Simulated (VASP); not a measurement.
Set up this calculation in VASP 6.6.1, as the native input.

```
Task                   : relaxation of cell and atoms
Functional             : LDA
Potentials or basis    : VASP PAW LDA potentials, release 64 (K_sv, Pd)
Cutoff                 : 500 eV
k mesh                 : 4 × 4 × 4
Occupations            : methfessel-paxton, width 0.05 eV
Spin                   : no spin polarisation
Dipole correction      : no
Further INCAR settings : ALGO = Normal; EDIFF = 1e-07; IBRION = 2; EDIFFG = -0.03; NSW = 80; ISIF = 3
```

The structure of K3Pd lies in POSCAR:

```
K3Pd
1.0
    5.4450100000      0.0000000000      0.0000000000
    0.0000000000      5.4450100000      0.0000000000
    0.0000000000      0.0000000000      5.4450100000
K Pd
3 1
Direct
    0.5000000000      0.5000000000      0.0000000000
    0.5000000000      0.0000000000      0.5000000000
    0.0000000000      0.5000000000      0.5000000000
    0.0000000000      0.0000000000      0.0000000000
```

One way to write it, as run:

INCAR

```
SYSTEM = K3Pd
  PREC = Accurate
  ENCUT = 500
  EDIFF = 1E-7
  ISMEAR = 1
  SIGMA = 0.05
  LREAL = .FALSE.
  LASPH = .TRUE.
  NELM = 120
  ALGO = Normal
  ISIF = 3
  LWAVE = .FALSE.
  LCHARG = .FALSE.
  GGA = CA
  IBRION = 2
  NSW = 80
  EDIFFG = -0.03
  GGA_COMPAT = .FALSE.
  NELMIN = 4
```

KPOINTS

```
regular mesh
0
G
  4 4 4
  0 0 0
```

Potentials or basis: VASP PAW LDA potentials, release 64 (K_sv, Pd).

Launch:

```sh
$ cat potpaw_LDA.64/K_sv/POTCAR potpaw_LDA.64/Pd/POTCAR > POTCAR
$ mpirun -np 1 vasp_std > vasp.out
```

It gave:

| Property | Result |
| --- | --- |
| Relaxed volume | 32.84 Å³/atom |
| Relaxed cell | a = 5.083 Å, b = 5.083 Å, c = 5.083 Å, α = 90.00°, β = 90.00°, γ = 90.00° |
| Space group after relaxing (to 0.1 Å) | Pm-3m (No. 221) |
| Energy gained by relaxing | 45.7 meV/atom |
| Ionic steps | 4 |
| Pressure after relaxing | 0.1 GPa |
| Band gap on the k mesh | zero (an odd number of electrons rules out a gap without spin polarisation) |

Caveat: the volume moved by over 15 % at a fixed basis, so the end points are rough.

Run time: 79 s on 1 thread of Intel Xeon 8481C (shared host), peak memory 0.22 GiB.
